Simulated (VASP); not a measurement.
A run of VASP 6.6.1:

The input INCAR:

```
SYSTEM = Cr3As2
  ALGO = Normal
  EDIFF = 1E-7
  EDIFFG = -0.08
  ENCUT = 500
  GGA = PE
  GGA_COMPAT = .FALSE.
  IBRION = 2
  ISIF = 3
  ISMEAR = 0
  ISPIN = 2
  LASPH = .TRUE.
  LCHARG = .FALSE.
  LMAXMIX = 4
  LORBIT = 11
  LREAL = .FALSE.
  LWAVE = .FALSE.
  MAGMOM = 3 3 3 0 0
  NELM = 200
  NELMIN = 4
  NSW = 36
  PREC = Accurate
  SIGMA = 0.2
```

Contents of KPOINTS:

```
k-points
0
G
  5 5 3
  0 0 0
```

POSCAR

```
Cr3As2
1.0
    4.1154453400      0.0000000000      0.0000000000
   -2.0577226700      3.5640802100      0.0000000000
    0.0000000000      0.0000000000      6.3949895100
Cr As
3 2
Direct
    0.6666666700      0.3333333300      0.2000588400
    0.3333333300      0.6666666700      0.1907001500
    0.6666666700      0.3333333300      0.6041785600
    0.3333333300      0.6666666700      0.7057555700
    0.0000000000      0.0000000000      0.3171104900
```

Potentials or basis: VASP PAW PBE potentials, release 64 (Cr_pv, As).

Command:

```console
$ cat potpaw_PBE.64/Cr_pv/POTCAR potpaw_PBE.64/As/POTCAR > POTCAR
$ mpirun -np 1 vasp_std > vasp.out
```

Hardware: 1 thread of Oxide Virtual Turin-like Processor, on a shared host.

Q: Estimate the wall time of this run.

A: Wall time 39 min on 1 thread of Oxide Virtual Turin-like Processor, on a shared host, peak memory 0.23 GiB. Counts: scf iterations 302, k points 12, ion steps 21.
